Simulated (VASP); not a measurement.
Input of a VASP 6.6.1 run:

File INCAR:

```
SYSTEM = SiC
PREC = Accurate
ENCUT = 520
EDIFF = 1E-7
ISMEAR = 0
SIGMA = 0.02
LREAL = .FALSE.
LASPH = .TRUE.
NELM = 120
ALGO = Normal
ISIF = 2
LWAVE = .FALSE.
LCHARG = .FALSE.
GGA = CA
IBRION = 2
NSW = 60
EDIFFG = -0.002
GGA_COMPAT = .FALSE.
NELMIN = 4
```

Contents of KPOINTS:

```
regular mesh
0
G
  9 9 6
  0 0 0
```

POSCAR

```
SiC
1.0
    3.0258733971      0.0000000000      0.0000000000
   -1.5129366985      2.6204832305      0.0000000000
    0.0000000000      0.0000000000      4.9658050773
Si C
2 2
Direct
    0.3333333333      0.6666666667     -0.0004062104
    0.6666666667      0.3333333333      0.4995937896
    0.3333333333      0.6666666667      0.3754062104
    0.6666666667      0.3333333333      0.8754062104
```

Potentials or basis: VASP PAW LDA potentials, release 64 (Si, C).

The run is started by

```bash
$ cat potpaw_LDA.64/Si/POTCAR potpaw_LDA.64/C/POTCAR > POTCAR
$ mpirun -np 1 vasp_std > vasp.out
```

Predict the energy gained by relaxing.

0.0 meV/atom.

Predict the band gap on the k mesh.

2.06 eV (least direct gap 4.01 eV).

Stress tensor (GPa, compression positive):
```
7.82 0.00 0.00
0.00 7.82 0.00
0.00 0.00 7.71
```

Caveat: the cell differs from its parent crystal (strained cell). A k mesh can miss the band edges.

Run time: the LDA relaxation behind this (4 atoms in its input) took 27 s (wall time) on one MPI rank of Intel Xeon (Emerald Rapids). The host was shared with other jobs, which can slow a run.
